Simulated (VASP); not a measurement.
Write the native input for VASP 6.6.1 that does the following.

```yaml
Task: relaxation of the atoms
Functional: PBE
Potentials_or_basis: VASP PAW PBE potentials, release 64 (Zn)
Cutoff: 450 eV
k_mesh: 14 × 7 × 1
Occupations: fermi-dirac, width 0.1 eV
Spin: no spin polarisation
Dipole_correction: yes
Further_INCAR_settings: ALGO = Normal; EDIFF = 1e-07; NELMDL = -8; IBRION = 2; EDIFFG = -0.01; NSW = 60
```

The structure of Zn lies in POSCAR:

```
Zn
1.0
    2.6358128869      0.0000000000      0.0000000000
    0.0000000000      5.0929170809      0.0000000000
    0.0000000000      0.0000000000     19.0436000000
Zn
4
Direct
    0.0000000000      0.7500000000      0.4200893065
    0.5000000000      0.2500000000      0.4600446535
    0.5000000000      0.7500000000      0.5399553465
    0.0000000000      0.2500000000      0.5799106935
```

The input as run:

INCAR

```
PREC     = Accurate       # precision mode
ENCUT    = 450            # plane-wave cutoff, eV
EDIFF    = 1E-7           # SCF threshold, eV
ISMEAR   = -1             # smearing method
SIGMA    = 0.1            # smearing width, eV
LREAL    = False          # projectors in reciprocal space
LASPH    = True           # aspherical terms in the spheres
NELM     = 120            # most SCF steps
ALGO     = Normal         # electronic algorithm
ISIF     = 2              # what is computed and relaxed
LWAVE    = False          # write WAVECAR
LCHARG   = False          # write CHGCAR
LDIPOL   = True         
IDIPOL   = 3            
DIPOL    = 0.5 0.5 0.500
GGA      = PE             # functional
IBRION   = 2              # ionic algorithm
NSW      = 60             # ionic steps
EDIFFG   = -0.01          # ionic threshold
GGA_COMPAT= False        
NELMIN   = 4            
NELMDL   = -8           
KPAR     = 4
```

KPOINTS

```
regular mesh
0
Gamma
  14 7 1
```

Potentials or basis: VASP PAW PBE potentials, release 64 (Zn).

Launch:

```sh
$ cat potpaw_PBE.64/Zn/POTCAR > POTCAR
$ mpirun -np 4 vasp_std > vasp.out
```

Results of the run:

```yaml
Energy_gained_by_relaxing: 68.2 meV/atom
Ionic_steps: 11
Largest_force_after_relaxing: 0.004 eV/Å
Band_gap_on_the_k_mesh: zero (bands 24 and 25 overlap by 2.40 eV)
```

Wall time 13 min on 4 MPI ranks on AMD EPYC 7R43 64-Core Processor (Zen 3) (shared host), peak memory 0.32 GiB a rank.
